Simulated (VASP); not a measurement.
Input of a VASP 6.6.1 run:

INCAR

```
PREC     = Accurate       # precision mode
ENCUT    = 500            # plane-wave cutoff, eV
EDIFF    = 1E-6           # SCF threshold, eV
ISMEAR   = 0              # smearing method
SIGMA    = 0.02           # smearing width, eV
LREAL    = False          # projectors in reciprocal space
LASPH    = True           # aspherical terms in the spheres
NELM     = 120            # most SCF steps
ALGO     = Normal         # electronic algorithm
ISIF     = 2              # what is computed and relaxed
LWAVE    = False          # write WAVECAR
LCHARG   = False          # write CHGCAR
GGA      = PS             # functional
NBANDS   = 16             # bands
GGA_COMPAT= False
```

File KPOINTS:

```
Automatic mesh
0
Gamma
  10 10 10
```

Contents of POSCAR:

```
GaAs
1.0
    0.0000000000      2.8295492854      2.8295492854
    2.8295492854      0.0000000000      2.8295492854
    2.8295492854      2.8295492854      0.0000000000
Ga As
1 1
Direct
    0.0000000000      0.0000000000      0.0000000000
    0.2500000000      0.2500000000      0.2500000000
```

Potentials or basis: VASP PAW PBE potentials, release 64 (Ga_d, As).

Run with:

```console
$ cat potpaw_PBE.64/Ga_d/POTCAR potpaw_PBE.64/As/POTCAR > POTCAR
$ mpirun -np 1 vasp_std > vasp.out
```

Question: What does it give for the pressure?

Answer: 0.1 GPa.

Question: What does it give for the band gap on the k mesh?

Answer: 0.43 eV.

Caveat: semilocal functionals underestimate gaps, and a narrow one can read as zero; the PAW data sets were made with another functional, which shifts forces and pressure a little. A k mesh can miss the band edges.

The PBEsol single point behind this (2 atoms in its input) needed 21 s of wall time on one MPI rank of Intel Xeon Platinum 8488C (Sapphire Rapids). The host was shared with other jobs.
